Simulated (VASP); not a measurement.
A run of VASP 6.6.1:

File POSCAR:

```
TiH
1.0
    2.9474900000      0.0000000000      0.0000000000
    0.0000000000      2.9474900000      0.0000000000
    0.0000000000      0.0000000000      4.5681400000
Ti H
2 2
Direct
    0.5087100000      0.0064800000      0.5083325196
    0.9923500000      0.4862000000      0.0004100000
    0.0146500000      0.0155100000      0.2485000000
    0.0030900000      0.0058600000      0.7455500000
```

File INCAR.step1:

```
SYSTEM = TiH
PREC = Accurate
ENCUT = 520
ISMEAR = -1
SIGMA = 0.1
LREAL = .FALSE.
LASPH = .TRUE.
NELM = 100
NBANDS = 21
GGA = PE
ALGO = Normal
EDIFF = 1E-4
LWAVE = .TRUE.
LCHARG = .FALSE.
```

Contents of INCAR.step2:

```
SYSTEM = TiH
PREC = Accurate
ENCUT = 520
EDIFF = 1E-7
ISMEAR = -1
SIGMA = 0.1
LREAL = .FALSE.
LASPH = .TRUE.
NELM = 100
ALGO = Normal
ISIF = 2
LWAVE = .FALSE.
LCHARG = .FALSE.
METAGGA = R2SCAN
LMIXTAU = .TRUE.
NBANDS = 21
ISTART = 1
```

KPOINTS

```
regular mesh
0
G
  5 5 4
  0 0 0
```

Potentials or basis: VASP PAW PBE potentials, release 64 (Ti_sv, H).

The run is started by

```sh
$ cat potpaw_PBE.64/Ti_sv/POTCAR potpaw_PBE.64/H/POTCAR > POTCAR
$ cp INCAR.step1 INCAR
$ mpirun -np 1 vasp_std > vasp.out
$ cp INCAR.step2 INCAR
$ mpirun -np 1 vasp_std > vasp.out
```

Hardware: 1 thread of Intel(R) Xeon(R) Platinum 8124M CPU @ 3.00GHz (Skylake/Cascade Lake) (shared host).

**Question.** Estimate the wall time of this run.

**Answer.** It took 120 s on 1 thread of Intel(R) Xeon(R) Platinum 8124M CPU @ 3.00GHz (Skylake/Cascade Lake) (shared host), peak memory 0.18 GiB. Counts: k points 51.
